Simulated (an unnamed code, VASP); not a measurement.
One calculation of H7C3ClO, two programs

```
CELL_PARAMETERS angstrom
15.18937 0.00000 0.00000
0.00000 15.68937 0.00000
0.00000 0.00000 16.18937
ATOMIC_POSITIONS crystal
O 0.56773 0.62564 0.55334
C 0.55667 0.55388 0.49958
C 0.47571 0.49974 0.52172
C 0.46950 0.42097 0.46691
Cl 0.37301 0.35793 0.49066
H 0.51650 0.66203 0.54709
H 0.61715 0.51605 0.50665
H 0.55305 0.57440 0.43430
H 0.41554 0.53816 0.51444
H 0.47976 0.48066 0.58691
H 0.46429 0.43776 0.40134
H 0.52626 0.37867 0.47535
```

Alike in both runs: functional revPBE; dispersion D3(BJ); k mesh 1 × 1 × 1; occupations gaussian, width 0.005 eV; no spin polarisation.

The unnamed code relaxed the structure, and its values are those at the end. VASP's run is a single point on that final structure, the one shown.

|  | VASP | unnamed code |
| --- | --- | --- |
| version | VASP 6.6.1 | unnamed code |
| potentials or method | VASP PAW PBE potentials, release 64 (O, C, Cl, H) | scalar-relativistic, plane waves, PAW |
| plane-wave cutoff (eV) | 520 | 420 |
| valence electrons in the cell | 32 | 32 |

VASP gave:

- rms of the force components (eV/Å): 0.043

**Question.** Which values does the unnamed code return?

**Answer.** rms of the force components (eV/Å): 0.008.

VASP's potentials were made for PBE, not for revPBE.

How long it took:

|  | unnamed code | VASP |
| --- | --- | --- |
| wall time | 4.9 s | not given |
| run on | 2 threads | 1 core |
| processor | AMD EPYC 7R13 (Zen 3) | Intel Xeon 8481C |
| GPUs | 1 NVIDIA H100 GPU | none |
| launch command | not recorded | `mpirun -np 1 vasp_gam > vasp.out` |

Each time is that of a single run on a shared host, so it is rough. The unnamed code's time covers its whole relaxation, of 3 steps. The unnamed code was a development build. These times show the scale of the cost.
